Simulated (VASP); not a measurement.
# GaN (P6_3mc) in VASP: further runs

GaN is run at these levels: LDA; tasks: single point.

Everything below comes from runs of VASP 6.6.1. Logs are shortened: lines on timing, memory, paths and dates and some standing lists are left out, and cuts for length are marked.

## (1) The cell of the first run

It takes space group P6_3mc (No. 186, hexagonal). The conventional cell has a = 3.142 Å, b = 3.142 Å, c = 5.122 Å, α = 90.00°, β = 90.00°, γ = 120.00°. Ga (site symmetry 3m) has 4 N at 1.92 to 1.93 Å within 2.5 Å. Within 2.5 Å of N (site symmetry 3m) lie 4 Ga at 1.92 to 1.93 Å.

## (2) Single point, LDA

Input file INCAR:

```
PREC = Accurate
ENCUT = 1330
EDIFF = 1E-6
ISMEAR = 0
SIGMA = 0.01
LREAL = F
LASPH = T
NELM = 120
ALGO = Normal
ISIF = 2
LWAVE = F
LCHARG = T
GGA = CA
LELF = T
LVHAR = T
NBANDS = 26
GGA_COMPAT = F
```

Input file KPOINTS:

```
regular mesh
0
Gamma
  8 8 4
```

Input file POSCAR:

```
GaN
1.0
    3.1417297664      0.0000000000      0.0000000000
   -1.5708648832      2.7208177895      0.0000000000
    0.0000000000      0.0000000000      5.1221320641
Ga N
2 2
Direct
    0.3333333333      0.6666666667     -0.0006890804
    0.6666666667      0.3333333333      0.4993109196
    0.3333333333      0.6666666667      0.3756890804
    0.6666666667      0.3333333333      0.8756890804
```

Potentials or basis: VASP PAW LDA potentials, release 64 (Ga_d, N_h).

Command:

```console
cat potpaw_LDA.64/Ga_d/POTCAR potpaw_LDA.64/N_h/POTCAR > POTCAR
mpirun -np 1 vasp_std > vasp.out
```

OUTCAR:

```text
PREC = Accurate
   ENCUT = 1330
   EDIFF = 1E-6
   ISMEAR = 0
   LREAL = F
   LASPH = T
   NELM = 120
   ISIF = 2
   GGA = CA

 ion  position               nearest neighbor table
   1  0.333  0.667  0.999-   4 1.92   4 1.92   4 1.92   3 1.93
   2  0.667  0.333  0.499-   3 1.92   3 1.92   3 1.92   4 1.93
   3  0.333  0.667  0.376-   2 1.92   2 1.92   2 1.92   1 1.93
   4  0.667  0.333  0.876-   1 1.92   1 1.92   1 1.92   2 1.93

  LATTYP: Found a hexagonal cell.
 ALAT       =     3.1417297664
 C/A-ratio  =     1.6303541186

  Lattice vectors:

 A1 = (   3.1417297664,   0.0000000000,   0.0000000000)
 A2 = (  -1.5708648832,   2.7208177895,   0.0000000000)
 A3 = (   0.0000000000,   0.0000000000,   5.1221320641)

Analysis of symmetry for initial positions (statically):
=====================================================================
 Subroutine PRICEL returns:
 Original cell was already a primitive cell.

 Routine SETGRP: Setting up the symmetry group for a
 hexagonal supercell.

 Subroutine GETGRP returns: Found 12 space group operations
 (whereof  6 operations were pure point group operations)
 out of a pool of 24 trial point group operations.

The static configuration has the point symmetry C_3v.
 The point group associated with its full space group is C_6v.

Analysis of symmetry for dynamics (positions and initial velocities):
=====================================================================
 Subroutine PRICEL returns:
 Original cell was already a primitive cell.

 Routine SETGRP: Setting up the symmetry group for a
 hexagonal supercell.

 Subroutine GETGRP returns: Found 12 space group operations
 (whereof  6 operations were pure point group operations)
 out of a pool of 24 trial point group operations.

The dynamic configuration has the point symmetry C_3v.
 The point group associated with its full space group is C_6v.

 Subroutine INISYM returns: Found 12 space group operations
 (whereof  6 operations are pure point group operations),
 and found     1 'primitive' translations

----------------------------------------------------------------------------------------

                                     Primitive cell

  volume of cell :      43.7844

  direct lattice vectors                    reciprocal lattice vectors
     3.141729766  0.000000000  0.000000000     0.318295994  0.183768278  0.000000000
    -1.570864883  2.720817789  0.000000000     0.000000000  0.367536556  0.000000000
     0.000000000  0.000000000  5.122132064     0.000000000  0.000000000  0.195231202

  length of vectors
     3.141729766  3.141729766  5.122132064     0.367536556  0.367536556  0.195231202

  position of ions in fractional coordinates (direct lattice)
     0.333333333  0.666666667  0.999310920
     0.666666667  0.333333333  0.499310920
     0.333333333  0.666666667  0.375689080
     0.666666667  0.333333333  0.875689080

  ion indices of the primitive-cell ions
   primitive index   ion index
                 1           1
                 2           2
                 3           3
                 4           4

----------------------------------------------------------------------------------------

 KPOINTS: regular mesh

Automatic generation of k-mesh.
 Grid dimensions read from file:
 generate k-points for:    8    8    4

 Generating k-lattice:

  Cartesian coordinates                     Fractional coordinates (reciprocal lattice)
     0.039786999  0.022971035  0.000000000     0.125000000  0.000000000  0.000000000
     0.000000000  0.045942070  0.000000000     0.000000000  0.125000000  0.000000000
     0.000000000  0.000000000  0.048807801     0.000000000  0.000000000  0.250000000

  Length of vectors
     0.045942070  0.045942070  0.048807801

  Shift w.r.t. Gamma in fractional coordinates (k-lattice)
     0.000000000  0.000000000  0.000000000

 Subroutine IBZKPT returns following result:
 ===========================================

 Found     30 irreducible k-points:

 Following reciprocal coordinates:
            Coordinates               Weight
  0.000000  0.000000  0.000000      1.000000
  0.125000  0.000000  0.000000      6.000000
  0.250000  0.000000  0.000000      6.000000
  0.375000  0.000000  0.000000      6.000000
  0.500000  0.000000  0.000000      3.000000
  0.125000  0.125000  0.000000      6.000000
[... 16 lines left out ...]
  0.250000  0.000000  0.500000      6.000000
  0.375000  0.000000  0.500000      6.000000
 [... further k-points ...]
   k-points           NKPTS =     30   k-points in BZ     NKDIM =     30   number of bands    NBANDS=     26
   number of dos      NEDOS =    301   number of ions     NIONS =      4
   total plane-waves  NPLWV = 102400
   dimension x,y,z NGX =    40 NGY =   40 NGZ =   64
   dimension x,y,z NGXF=    80 NGYF=   80 NGZF=  128
   ions per type =               2   2
   NGX,Y,Z   is equivalent  to a cutoff of  21.17, 21.17, 20.77 a.u.
   NGXF,Y,Z  is equivalent  to a cutoff of  42.33, 42.33, 41.54 a.u.
 SYSTEM =  unknown system
   PREC   = accura    normal or accurate (medium, high low for compatibility)
   ISTART =      0    job   : 0-new  1-cont  2-samecut
   ICHARG =      2    charge: 1-file 2-atom 10-const
   ISPIN  =      1    spin polarized calculation?
   LNONCOLLINEAR =      F non collinear calculations
   LSORBIT =      F    spin-orbit coupling
   LASPH  =      T    aspherical Exc in radial PAW
   ENCUT  = 1330.0 eV  97.75 Ry    9.89 a.u.   9.34  9.34 15.23*2*pi/ulx,y,z
   NELM   =    120;   NELMIN=  2; NELMDL= -5     # of ELM steps
   EDIFF  = 0.1E-05   stopping-criterion for ELM
   LREAL  =      F    real-space projection
   EDIFFG = 0.1E-04   stopping-criterion for IOM
   NSW    =      0    number of steps for IOM
   IBRION =     -1    ionic relax: 0-MD 1-quasi-New 2-CG
   NFREE  =      0    steps in history (QN), initial steepest desc. (CG)
   ISIF   =      2    stress and relaxation
   ISYM   =      2    0-nonsym 1-usesym 2-fastsym
   POTIM  = 0.5000    time-step for ionic-motion
   TEBEG  =    0.0;   TEEND  =   0.0 temperature during run
   PSTRESS=    0.0 pullay stress
   NELECT =      36.0000    total number of electrons
   NUPDOWN=      -1.0000    fix difference up-down
   EMIN   =  10.00;   EMAX   =-10.00  energy-range for DOS
   EFERMI =   0.00;   METHOD = LEGACY
   ISMEAR =     0;   SIGMA  =   0.01  broadening in eV -4-tet -1-fermi 0-gaus
   EFERMI_NEDOS =   21; number of points for ismear=-14 and -15
   IALGO  =     38    algorithm
   IMIX   =      4    mixing-type and parameters
     AMIX     =   0.40;   BMIX     =  1.00
     AMIX_MAG =   1.60;   BMIX_MAG =  1.00
  volume/ion in A,a.u.               =      10.95        73.87
  Fermi-wavevector in a.u.,A,eV,Ry     =   1.533684  2.898243 32.003455  2.352188
  Thomas-Fermi vector in A             =   2.640717
   LORBIT       =      0    0 simple, 1 ext, 2 COOP (PROOUT), +10 PAW based schemes
   GGA     = CA    functional components
   LHFCALC =     F    Hartree Fock is set to
   AEXX    =    0.0000 exact exchange contribution
   IVDW    =     0    specifies the selected vdW correction
   LEPSILON=     F    determine dielectric tensor
   LRPA    =     F    only Hartree local field effects (RPA)
 non-spin polarized calculation
 Gauss-broadening in eV      SIGMA  =   0.01
  energy-cutoff  :     1330.00
  volume of cell :       43.78
 maximum number of plane-waves:      4878
 NGX is ok and might be reduce to    40

 number of electron      35.9999999 magnetization

 Free energy of the ion-electron system (eV)
  ---------------------------------------------------
  ext. energy  EPLUGINS =         0.00000000
  ---------------------------------------------------
  free energy    TOTEN  =       -27.91045962 eV

  energy without entropy =      -27.91045962  energy(sigma->0) =      -27.91045962

 E-fermi :   5.9292     XC(G=0): -12.3657

 val. band max:        5.8727961074   @ k =   0.0000   0.0000   0.0000
 cond. band min:       8.0842747977   @ k =   0.0000   0.0000   0.0000
 fundamental gap:      2.2114786903
 Fermi energy:         5.9291599664

 k-point     1 :       0.0000    0.0000    0.0000
  band No.  band energies     occupation
      1     -10.3556      2.00000
      2      -9.3411      2.00000
      3      -7.7265      2.00000
      4      -7.7087      2.00000
      5      -7.7087      2.00000
      6      -7.6396      2.00000
[... 18 lines left out ...]
     25      17.7258      0.00000
     26      17.7258      0.00000

 k-point     2 :       0.1250    0.0000    0.0000
  band No.  band energies     occupation
      1     -10.1902      2.00000
      2      -9.2997      2.00000
      3      -7.7081      2.00000
      4      -7.6845      2.00000
      5      -7.6618      2.00000
      6      -7.6187      2.00000
[... 18 lines left out ...]
     25      17.2551      0.00000
     26      18.0605      0.00000

 k-point     3 :       0.2500    0.0000    0.0000
  band No.  band energies     occupation
      1      -9.7987      2.00000
      2      -9.2214      2.00000
      3      -7.6647      2.00000
      4      -7.6419      2.00000
      5      -7.5749      2.00000
      6      -7.5236      2.00000
[... 18 lines left out ...]
     25      17.3858      0.00000
     26      18.7593      0.00000

 k-point     4 :       0.3750    0.0000    0.0000
  band No.  band energies     occupation
      1      -9.4616      2.00000
      2      -9.1724      2.00000
      3      -7.6524      2.00000
      4      -7.6259      2.00000
      5      -7.5319      2.00000
      6      -7.4672      2.00000
[... 18 lines left out ...]
     25      17.8403      0.00000
     26      19.3959      0.00000

 k-point     5 :       0.5000    0.0000    0.0000
  band No.  band energies     occupation
      1      -9.3512      2.00000
      2      -9.1598      2.00000
      3      -7.6585      2.00000
      4      -7.6256      2.00000
      5      -7.5185      2.00000
      6      -7.4734      2.00000
[... 18 lines left out ...]
     25      18.3618      0.00000
     26      19.4343      0.00000

 k-point     6 :       0.1250    0.1250    0.0000
  band No.  band energies     occupation
      1      -9.9103      2.00000
      2      -9.2411      2.00000
      3      -7.6664      2.00000
      4      -7.6590      2.00000
      5      -7.5883      2.00000
      6      -7.5834      2.00000
[... 427 lines left out ...]
 k-point    21 :       0.0000    0.0000    0.5000
  band No.  band energies     occupation
      1      -9.7318      2.00000
      2      -9.7318      2.00000
      3      -7.6855      2.00000
      4      -7.6855      2.00000
      5      -7.6855      2.00000
      6      -7.6855      2.00000
[... 18 lines left out ...]
     25      16.3634      0.00000
     26      16.3634      0.00000

 k-point    22 :       0.1250    0.0000    0.5000
  band No.  band energies     occupation
      1      -9.6256      2.00000
      2      -9.6256      2.00000
      3      -7.6691      2.00000
      4      -7.6691      2.00000
      5      -7.6549      2.00000
      6      -7.6549      2.00000
[... 18 lines left out ...]
     25      16.7820      0.00000
     26      16.7820      0.00000

 k-point    23 :       0.2500    0.0000    0.5000
  band No.  band energies     occupation
      1      -9.4041      2.00000
      2      -9.4041      2.00000
      3      -7.6403      2.00000
      4      -7.6403      2.00000
      5      -7.5855      2.00000
      6      -7.5855      2.00000
[... 18 lines left out ...]
     25      17.6121      0.00000
     26      17.6121      0.00000

 k-point    24 :       0.3750    0.0000    0.5000
  band No.  band energies     occupation
      1      -9.2450      2.00000
      2      -9.2450      2.00000
      3      -7.6512      2.00000
      4      -7.6512      2.00000
      5      -7.5305      2.00000
      6      -7.5305      2.00000
[... 18 lines left out ...]
     25      18.1281      0.00000
     26      18.1281      0.00000

 [... further k-points ...]

------------------------ aborting loop because EDIFF is reached ----------------------------------------

  FORCE on cell =-STRESS in cart. coord.  units (eV):
  Direction    XX          YY          ZZ          XY          YZ          ZX
  --------------------------------------------------------------------------------------
  -------------------------------------------------------------------------------------
  Total        0.8631315      0.8631315      0.8570729      0.0000000      0.0000000      0.0000000
  in kB       31.5841008     31.5841008     31.3624011      0.0000000      0.0000000      0.0000000
  external PRESSURE =      31.5102009 kB  Pullay stress =       0.0000000 kB

 VOLUME and BASIS-vectors are now :
 -----------------------------------------------------------------------------
  energy-cutoff  :     1330.00
  volume of cell :       43.78
      direct lattice vectors                 reciprocal lattice vectors
     3.141729766  0.000000000  0.000000000     0.318295994  0.183768278  0.000000000
    -1.570864883  2.720817789  0.000000000     0.000000000  0.367536556  0.000000000
     0.000000000  0.000000000  5.122132064     0.000000000  0.000000000  0.195231202

 POSITION                                       TOTAL-FORCE (eV/Angst)
 -----------------------------------------------------------------------------------
     -0.00000      1.81388      5.11860        -0.000000      0.000000      0.001940
      1.57086      0.90694      2.55754         0.000000      0.000000      0.001940
     -0.00000      1.81388      1.92433         0.000000      0.000000     -0.001940
      1.57086      0.90694      4.48540        -0.000000     -0.000000     -0.001940
 -----------------------------------------------------------------------------------
    total drift:                               -0.000000      0.000000     -0.000129

  FREE ENERGIE OF THE ION-ELECTRON SYSTEM (eV)
  ---------------------------------------------------
  free  energy   TOTEN  =       -27.9104596197 eV

  energy  without entropy=      -27.9104596197  energy(sigma->0) =      -27.91045962
```

It took 3.6 min on 1 thread of Intel Xeon 6975P-C (Granite Rapids), shared host; peak memory 0.32 GiB.

What came out:

```
Free energy            : -27.9105 eV
Pressure               : 3.2 GPa
Band gap on the k mesh : 2.21 eV
```

Caveat: the cell stands under pressure.

## (3) Single point, LDA

This run uses another cell than the first one, of 11.05 Å³/atom.

Input file INCAR:

```
ALGO = Normal ; EDIFF = 1E-6
ENCUT = 1330 ; GGA_COMPAT = False
ISIF = 2 ; ISMEAR = -1
LASPH = True ; LCHARG = False
LREAL = False ; LWAVE = False
NBANDS = 26 ; NELM = 120
PREC = Accurate ; SIGMA = 0.1
```

Input file KPOINTS:

```
k-points
0
Gamma
  16 16 8
```

Input file POSCAR:

```
GaN
1.0
    3.1518156805      0.0000000000      0.0000000000
   -1.5759078402      2.7295524473      0.0000000000
    0.0000000000      0.0000000000      5.1383988121
Ga N
2 2
Direct
    0.3333333333      0.6666666667     -0.0007048346
    0.6666666667      0.3333333333      0.4992951654
    0.3333333333      0.6666666667      0.3757048346
    0.6666666667      0.3333333333      0.8757048346
```

Potentials or basis: VASP PAW LDA potentials, release 64 (Ga_d, N_h).

Command:

```console
cat potpaw_LDA.64/Ga_d/POTCAR potpaw_LDA.64/N_h/POTCAR > POTCAR
mpirun -np 1 vasp_std > vasp.out
```

It took 11 min on 1 thread of Intel Xeon Platinum 8488C (Sapphire Rapids), shared host; peak memory 0.68 GiB.

It converged, with:

```yaml
Free_energy: -27.9167 eV
Pressure: 1.2 GPa
Band_gap_on_the_k_mesh: 2.15 eV
```

Levels at points of the mesh, in eV from the valence-band top:
```
           k point  band 15  band 16  band 17  band 18  band 19  band 20  band 21  band 22
(0.00, 0.00, 0.00)    -1.08    -0.05     0.00     0.00     2.15     4.39     9.22     9.90
(0.50, 0.00, 0.00)    -4.41    -2.88    -2.34    -1.05     5.00     5.67     6.00     8.72
(0.00, 0.00, 0.50)    -0.56    -0.56    -0.56    -0.56     4.41     4.41     8.47     8.47
(0.50, 0.00, 0.50)    -2.04    -2.04    -1.99    -1.99     4.39     4.39     7.81     7.81
```

A k mesh can miss the band edges.

## (4) Single point, LDA

This run uses another cell than the first one, of 11.00 Å³/atom.

Input file INCAR:

```
PREC = Accurate ; ENCUT = 1330
EDIFF = 1E-6 ; ISMEAR = 0
SIGMA = 0.01 ; LREAL = F
LASPH = T ; NELM = 120
ALGO = Normal ; ISIF = 2
LWAVE = F ; LCHARG = F
GGA = CA ; NBANDS = 26
GGA_COMPAT = F
```

Input file KPOINTS:

```
Automatic mesh
0
Gamma
  8 8 4
```

Input file POSCAR:

```
GaN
1.0
    3.1467423024      0.0000000000      0.0000000000
   -1.5733711512      2.7251587731      0.0000000000
    0.0000000000      0.0000000000      5.1302023370
Ga N
2 2
Direct
    0.3333333333      0.6666666667     -0.0006996731
    0.6666666667      0.3333333333      0.4993003269
    0.3333333333      0.6666666667      0.3756996731
    0.6666666667      0.3333333333      0.8756996731
```

Command:

```console
cat potpaw_LDA.64/Ga_d/POTCAR potpaw_LDA.64/N_h/POTCAR > POTCAR
mpirun -np 1 vasp_std > vasp.out
```

Wall time 2 min (1 thread of AMD EPYC 7R43 (Zen 3), shared host); peak memory 0.3 GiB.

The run converged. Its results:

- Free energy: -27.9139 eV
- Pressure: 2.1 GPa
- Band gap on the k mesh: 2.18 eV

Forces in eV/Å, atoms in the order of the input:
```
Ga   0.000  0.000  0.002
Ga   0.000  0.000  0.002
N    0.000  0.000 -0.002
N    0.000  0.000 -0.002
```

Levels at points of the mesh, in eV from the valence-band top:
| k point | band 15 | band 16 | band 17 | band 18 | band 19 | band 20 | band 21 | band 22 |
| --- | --- | --- | --- | --- | --- | --- | --- | --- |
| (0.00, 0.00, 0.00) | -1.09 | -0.05 | 0.00 | 0.00 | 2.18 | 4.42 | 9.24 | 9.93 |
| (0.50, 0.00, 0.00) | -4.43 | -2.90 | -2.36 | -1.06 | 5.02 | 5.69 | 6.01 | 8.76 |
| (0.00, 0.00, 0.50) | -0.56 | -0.56 | -0.56 | -0.56 | 4.44 | 4.44 | 8.49 | 8.49 |
| (0.50, 0.00, 0.50) | -2.06 | -2.06 | -2.00 | -2.00 | 4.40 | 4.40 | 7.84 | 7.84 |

## (5) Summary

```tsv
cell	k mesh	smearing	gap on the mesh (eV)	pressure (GPa)
a = 3.142, b = 3.142, c = 5.122 Å, angles 90.0, 90.0, 120.0°, 4 atoms	8 × 8 × 4	gaussian 0.01 eV	2.21	3.2
a = 3.152, b = 3.152, c = 5.138 Å, angles 90.0, 90.0, 120.0°, 4 atoms	16 × 16 × 8	fermi-dirac 0.1 eV	2.15	1.2
a = 3.147, b = 3.147, c = 5.130 Å, angles 90.0, 90.0, 120.0°, 4 atoms	8 × 8 × 4	gaussian 0.01 eV	2.18	2.1
```

Alike in all rows: task single point; level LDA; potentials or basis VASP PAW LDA potentials, release 64 (Ga_d, N_h); no spin polarisation; cutoff (eV) 1330.

Caveats: the cell stands under pressure (at least some runs).

Absolute energies hang on the potentials; compare differences alone.
